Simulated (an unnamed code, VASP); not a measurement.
**CsCl in VASP and in the unnamed code**

```xyz
2
Lattice="4.2881 0.0000 0.0000 0.0000 4.2881 0.0000 0.0000 0.0000 4.2881" Properties=species:S:1:pos:R:3 pbc="T T T"
Cs    0.0000    0.0000    0.0000
Cl    2.1441    2.1441    2.1441
```

Alike in both runs: task single point; functional PBE; k mesh 6 × 6 × 6; occupations gaussian, width 0.02 eV; no spin polarisation.

|  | VASP | unnamed code |
| --- | --- | --- |
| version | VASP 6.6.1 | unnamed code |
| potentials or method | VASP PAW PBE potentials, release 64 (Cs_sv, Cl), cutoff 500 eV | scalar-relativistic, plane waves, PAW |
| valence electrons in the cell | 16 | 16 |

```csv
,VASP,unnamed code,unnamed code less VASP
gap on the k mesh at the Fermi level (eV),4.76,4.77,+0.008
least direct gap on the mesh (eV),4.76,4.77,+0.008
pressure (GPa),-0.7,-0.7,0.00
```

Spin-orbit coupling is off throughout.

Time and hardware:

- unnamed code: 1.5 s of wall time on 1 thread of an Intel Xeon Platinum 8259CL (Skylake/Cascade Lake), started by `dft run input.yaml --threads 1 --pin off --max-ram 2560MiB --backend cpu --events-out ev --progress --plain --runs-dir out`.

Each run was timed once on a shared host, so it is rough. A time includes anything else that the run computed. The unnamed code was a development build.
